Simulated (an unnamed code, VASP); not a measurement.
## Two plane-wave programs on WSe2

The input POSCAR:

```
WSe2
1.0
    3.4138549330      0.0000000000      0.0000000000
   -1.7069274665      2.8703738804      0.0000000000
    0.0000000000      0.0000000000     31.2377754424
W Se
1 2
Direct
    0.3321180005      0.6642360009      0.2881127056
    0.6672743331      0.3345486662      0.3407266377
    0.6672743331      0.3345486662      0.2354987735
```

Contents of INCAR.step1:

```
PREC = Accurate
ENCUT = 440
ISMEAR = 0
SIGMA = 0.01
LREAL = False
LASPH = True
NELM = 120
LDIPOL = True
IDIPOL = 3
DIPOL = 0.5 0.5 0.288
NBANDS = 20
GGA = PE
ALGO = Normal
EDIFF = 1E-5
LWAVE = True
LCHARG = False
GGA_COMPAT = False
NELMDL = -8
```

File INCAR.step2:

```
PREC = Accurate
ENCUT = 440
EDIFF = 1E-6
ISMEAR = 0
SIGMA = 0.01
LREAL = False
LASPH = True
NELM = 120
ALGO = Normal
ISIF = 2
LWAVE = False
LCHARG = False
LDIPOL = True
IDIPOL = 3
DIPOL = 0.5 0.5 0.288
METAGGA = R2SCAN
LMIXTAU = True
NBANDS = 20
ISTART = 1
GGA_COMPAT = False
```

The input KPOINTS:

```
regular mesh
0
Gamma
  12 12 1
```

Input for the unnamed code:

```yaml
crystal:
  lattice:
    - [3.413854933, 0.0, 0.0]
    - [-1.7069274665, 2.8703738804, 0.0]
    - [0.0, 0.0, 31.2377754424]
  atoms:
    - { symbol: W, position: [0.3321180005, 0.6642360009, 0.2881127056] }
    - { symbol: Se, position: [0.6672743331, 0.3345486662, 0.3407266377] }
    - { symbol: Se, position: [0.6672743331, 0.3345486662, 0.2354987735] }
  periodic: [true, true, false]
kpoints:
  mp_grid: { grid: [12, 12, 1] }
  band_path:
    path:
      - [0.0, 0.0, 0.0]
      - [0.5, 0.0, 0.0]
      - [0.3333333333, 0.3333333333, 0.0]
      - [0.341146, 0.328125, 0.0]
      - [0.34375, 0.328125, 0.0]
    npoints: 1
hamiltonian:
  xc: r2scan
scf:
  occupations: { method: fixed }
  n_extra_bands: 4
output:
  forces: true
  stress: true
  eigenvalues: true
```

Change from the starting cell: uniaxial_x strain +3.0%.

Alike in both runs: task single point; functional r2SCAN; k mesh 12 × 12 × 1; no spin polarisation.

|  | VASP | unnamed code |
| --- | --- | --- |
| version | VASP 6.6.1 | unnamed code |
| potentials or method | VASP PAW PBE potentials, release 64 (W_sv, Se) | plane waves, PAW |
| plane-wave cutoff (eV) | 440 | 500 |
| occupations | gaussian, width 0.01 eV | fixed |
| valence electrons in the cell | 26 | 46 |

The unnamed code gave:

* gap on the k mesh at the Fermi level (eV): 1.46
* rms of the force components (eV/Å): 0.000

What did VASP give for the same quantities?

gap on the k mesh at the Fermi level (eV): 1.46; rms of the force components (eV/Å): 0.020.

VASP's potentials were made for PBE, not for r2SCAN. Atom by atom the forces differ by 0.020 eV/Å (rms over components). VASP's potentials hold 26 valence electrons a cell and the unnamed code's 46, so a difference there can come from the potentials and not from the codes.

Spin-orbit coupling is off throughout.

How long it took:

|  | unnamed code | VASP |
| --- | --- | --- |
| wall time | 29 s | not given |
| run on | 2 threads | 1 core |
| processor | AMD EPYC 7R13 (Zen 3) | virtual AMD Turin |
| launch command | `dft run input.yaml --threads 2 --pin off --max-ram 20275MiB --backend cpu --events-out ev --progress --plain --runs-dir out` | `mpirun -np 1 vasp_std > vasp.out` |

Each run was timed once on a shared host, so it is rough. A run may also have computed things that aren't shown. The unnamed code was a development build. These times show the scale of the cost.
